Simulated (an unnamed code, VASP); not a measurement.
## Two plane-wave programs on BSe

Contents of INCAR:

```
PREC     = Accurate       # precision mode
ENCUT    = 500            # plane-wave cutoff, eV
EDIFF    = 1E-7           # SCF threshold, eV
ISMEAR   = 0              # smearing method
SIGMA    = 0.1            # smearing width, eV
LREAL    = False          # projectors in reciprocal space
LASPH    = True           # aspherical terms in the spheres
NELM     = 120            # most SCF steps
ALGO     = Normal         # electronic algorithm
ISIF     = 3              # what is computed and relaxed
LWAVE    = False          # write WAVECAR
LCHARG   = False          # write CHGCAR
GGA      = PE             # functional
IBRION   = 2              # ionic algorithm
NSW      = 90             # ionic steps
EDIFFG   = -0.04          # ionic threshold
GGA_COMPAT= False        
NELMIN   = 4
```

File KPOINTS:

```
Automatic mesh
0
Gamma
  6 6 6
```

Contents of POSCAR:

```
BSe
1.0
    0.0000000000      2.5485432202      2.5485432202
    2.5485432202      0.0000000000      2.5485432202
    2.5485432202      2.5485432202      0.0000000000
B Se
1 1
Direct
    0.0000000000      0.0000000000      0.0000000000
    0.5000000000      0.5000000000      0.5000000000
```

Input for the unnamed code:

```yaml
crystal:
  lattice:
    - [0.0, 2.5485432202, 2.5485432202]
    - [2.5485432202, 0.0, 2.5485432202]
    - [2.5485432202, 2.5485432202, 0.0]
  atoms:
    - { symbol: B, position: [0.0, 0.0, 0.0] }
    - { symbol: Se, position: [0.5, 0.5, 0.5] }
basis:
  ecutwfc: 420
kpoints:
  mp_grid: { grid: [6, 6, 6] }
hamiltonian:
  xc: pbe
scf:
  occupations: { method: gaussian, width: 0.1 }
  lower_state_search: "off"
output:
  forces: true
  stress: true
  eigenvalues: true
relax:
  adjacent_minimum: "off"
  f_tol: 0.04
  max_steps: 70
  cell: { stress_tol: 0.4 }
```

Alike in both runs: task relaxation of cell and atoms; functional PBE; k mesh 6 × 6 × 6; occupations gaussian, width 0.1 eV; no spin polarisation.

```csv
,VASP,unnamed code
version,VASP 6.6.1,unnamed code
potentials or method,"VASP PAW PBE potentials, release 64 (B, Se), cutoff 500 eV","scalar-relativistic, plane waves, PAW"
valence electrons in the cell,9,19
```

VASP gave:

```
gap on the k mesh at the Fermi level, each at its own relaxed structure (eV) : none
relaxed volume (Å³/atom)                                                     : 12.94
relaxed length of the cell vector where the two differ most in proportion (Å)              : 3.320
```

Q: What did the unnamed code give for the same quantities?

A: gap on the k mesh at the Fermi level, each at its own relaxed structure (eV): none; relaxed volume (Å³/atom): 12.93; relaxed length of the cell vector where the two differ most in proportion (Å): 3.320.

A gap of «none» marks a metal or a gap that the smearing closes. VASP's potentials hold 9 valence electrons a cell and the unnamed code's 19, so a difference there can come from the potentials and not from the codes.

Noted on VASP's run: the volume moved by over 15 %.

How long it took:

- unnamed code: 2.7 s of wall time on 1 thread of an Intel Xeon 6975P-C (Granite Rapids), started by `dft run input.yaml --threads 1 --pin off --max-ram 2560MiB --backend cpu --events-out ev --progress --plain --runs-dir out`.

Each run was timed once on a host shared with other jobs, which can slow it. The unnamed code's time covers its whole relaxation, of 6 steps. The unnamed code was a development build. These times show the scale of the cost.
